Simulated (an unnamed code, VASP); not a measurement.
# BN in VASP and in the unnamed code

INCAR

```
PREC     = Accurate       # precision mode
ENCUT    = 520            # plane-wave cutoff, eV
EDIFF    = 1E-6           # SCF threshold, eV
ISMEAR   = 0              # smearing method
SIGMA    = 0.02           # smearing width, eV
LREAL    = False          # projectors in reciprocal space
LASPH    = True           # aspherical terms in the spheres
NELM     = 120            # most SCF steps
ALGO     = Normal         # electronic algorithm
ISIF     = 2              # what is computed and relaxed
LWAVE    = False          # write WAVECAR
LCHARG   = False          # write CHGCAR
LDIPOL   = True         
IDIPOL   = 3            
DIPOL    = 0.5 0.5 0.500
GGA      = PE             # functional
IVDW     = 12             # dispersion correction
NBANDS   = 11             # bands
GGA_COMPAT= False        
NELMDL   = -8
```

The input KPOINTS:

```
Automatic mesh
0
Gamma
  12 12 1
```

File POSCAR:

```
BN
1.0
    2.5620000000      0.0000000000      0.0000000000
   -1.2810000000      2.2187570845      0.0000000000
    0.0000000000      0.0000000000     28.0000000000
B N
1 1
Direct
    0.3333333333      0.6666666667      0.5127500000
    0.6666666667      0.3333333333      0.4872500000
```

Input for the unnamed code:

```yaml
crystal:
  lattice:
    - [2.562, 0.0, 0.0]
    - [-1.281, 2.2187570845, 0.0]
    - [0.0, 0.0, 28.0]
  atoms:
    - { symbol: B, position: [0.3333333333, 0.6666666667, 0.51275] }
    - { symbol: "N", position: [0.6666666667, 0.3333333333, 0.48725] }
  periodic: [true, true, false]
basis:
  ecutwfc: 420
kpoints:
  mp_grid: { grid: [12, 12, 1] }
hamiltonian:
  xc: pbe
  pseudopotentials: { kind: paw, paw: { folder: soft_1 } }
  dispersion: d3bj
scf:
  occupations: { method: gaussian, width: 0.02 }
output:
  forces: true
  stress: true
  eigenvalues: true
```

Alike in both runs: task single point; functional PBE; dispersion D3(BJ); k mesh 12 × 12 × 1; occupations gaussian, width 0.02 eV; no spin polarisation.

```csv
,VASP,unnamed code
version,VASP 6.6.1,unnamed code
potentials or method,"VASP PAW PBE potentials, release 64 (B, N), cutoff 520 eV","scalar-relativistic, plane waves, PAW"
valence electrons in the cell,8,8
```

```csv
,VASP,unnamed code,unnamed code less VASP
gap on the k mesh at the Fermi level (eV),0.14,0.13,-0.006
least direct gap on the mesh (eV),0.14,0.13,-0.006
rms of the force components (eV/Å),5.672,5.679,+0.0069
```

Atom by atom the forces differ by 0.007 eV/Å (rms over components).

Time and hardware:

- unnamed code: 3.6 s of wall time on 1 thread of an Arm Neoverse V2, started by `dft run input.yaml --threads 1 --pin off --max-ram 3072MiB --backend cpu --events-out ev --progress --plain --runs-dir out`.

Each time is that of a single run on a host shared with other jobs, which can slow it. A run may also have computed things that aren't shown. The unnamed code was a development build.
